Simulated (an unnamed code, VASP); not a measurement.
## BaTiO3: VASP beside the unnamed code

```
CELL_PARAMETERS angstrom
2.89594 1.67197 2.37730
-2.89594 1.67197 2.37730
0.00000 -3.34394 2.37730
ATOMIC_POSITIONS crystal
Ba 0.99682 0.99682 0.99682
Ti 0.48338 0.48338 0.48338
O 0.50982 0.50982 0.01936
O 0.01936 0.50982 0.50982
O 0.50982 0.01936 0.50982
```

Alike in both runs: task relaxation of the atoms; functional r2SCAN; k mesh 8 × 8 × 8; occupations fermi-dirac, width 0.02 eV; no spin polarisation.

|  | VASP | unnamed code |
| --- | --- | --- |
| version | VASP 6.6.1 | unnamed code |
| potentials or method | VASP PAW PBE potentials, release 64 (Ba_sv, Ti_sv, O) | PAW plane waves |
| plane-wave cutoff (eV) | 520 | 500 |
| valence electrons in the cell | 40 | 40 |

```tsv
	VASP	unnamed code	unnamed code less VASP
gap on the k mesh at the Fermi level, each at its own relaxed structure (eV)	3.04	3.17	+0.133
```

VASP's potentials were made for PBE, not for r2SCAN. The unnamed code's warnings: stress scf threshold loose.

Spin-orbit coupling is off throughout.

Cost of the runs:

- unnamed code: 26 s of wall time on 2 threads of an AMD EPYC 9R45 (Zen 5), started by `dft run input.yaml --threads 2 --pin off --max-ram 5632MiB --backend cpu --events-out ev --progress --plain --runs-dir out`.

Each time is that of a single run on a host shared with other jobs, which can slow it. The unnamed code's time covers its whole relaxation, of 6 steps. The unnamed code was a development build. These times show the scale of the cost.
